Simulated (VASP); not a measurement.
Input of a VASP 6.6.1 run:

File POSCAR:

```
Pd
1.0
    3.9070211597      0.0000000000      0.0000000000
    0.0000000000      3.9070211597      0.0000000000
    0.0000000000      0.0000000000      3.9070211597
Pd
4
Direct
    0.0000000000      0.0000000000      0.0000000000
    0.0000000000      0.5000000000      0.5000000000
    0.5000000000      0.0000000000      0.5000000000
    0.5000000000      0.5000000000      0.0000000000
```

INCAR.step1

```
PREC = Accurate ; ENCUT = 600
ISMEAR = 0 ; SIGMA = 0.1
LREAL = False ; LASPH = True
NELM = 100 ; GGA = PE
ALGO = Normal ; EDIFF = 1E-4
LWAVE = True ; LCHARG = False
```

INCAR.step2

```
PREC = Accurate ; ENCUT = 600
EDIFF = 1E-6 ; ISMEAR = 0
SIGMA = 0.1 ; LREAL = False
LASPH = True ; NELM = 100
ALGO = Normal ; ISIF = 3
LWAVE = False ; LCHARG = False
METAGGA = R2SCAN ; LMIXTAU = True
IBRION = 2 ; NSW = 80
EDIFFG = -0.03 ; ISTART = 1
```

KPOINTS

```
regular mesh
0
Gamma
  6 6 6
```

Potentials or basis: VASP PAW PBE potentials, release 64 (Pd).

The run is started by

```sh
$ cat potpaw_PBE.64/Pd/POTCAR > POTCAR
$ cp INCAR.step1 INCAR
$ mpirun -np 1 vasp_std > vasp.out
$ cp INCAR.step2 INCAR
$ mpirun -np 1 vasp_std > vasp.out
```

Question: Estimate the band gap on the k mesh.

Answer: Zero (bands 20 and 21 overlap by 0.50 eV).

Question: Estimate the relaxed volume.

Answer: 14.96 Å³/atom.

Question: Predict the relaxed cell.

Answer: a = 3.912 Å, b = 3.912 Å, c = 3.912 Å, α = 90.00°, β = 90.00°, γ = 90.00°.

Question: Predict the space group after relaxing (to 0.1 Å).

Answer: Fm-3m (No. 225).

The path:
```tsv
step	energy change (eV)	largest force (eV/Å)	pressure (GPa)	volume (Å³)
1	0.0000	0.0000	0.69	59.64
2	0.0008	0.0000	-1.08	60.20
3	-0.0004	0.0000	0.03	59.85
```

Caveat: the PAW data sets were made with another functional, which shifts forces and pressure a little.

The r2SCAN cell relaxation behind this (4 atoms in its input) took 5 min (wall time) on one MPI rank of AMD EPYC 7R43 (Zen 3). The host was shared with other jobs, which can slow a run.
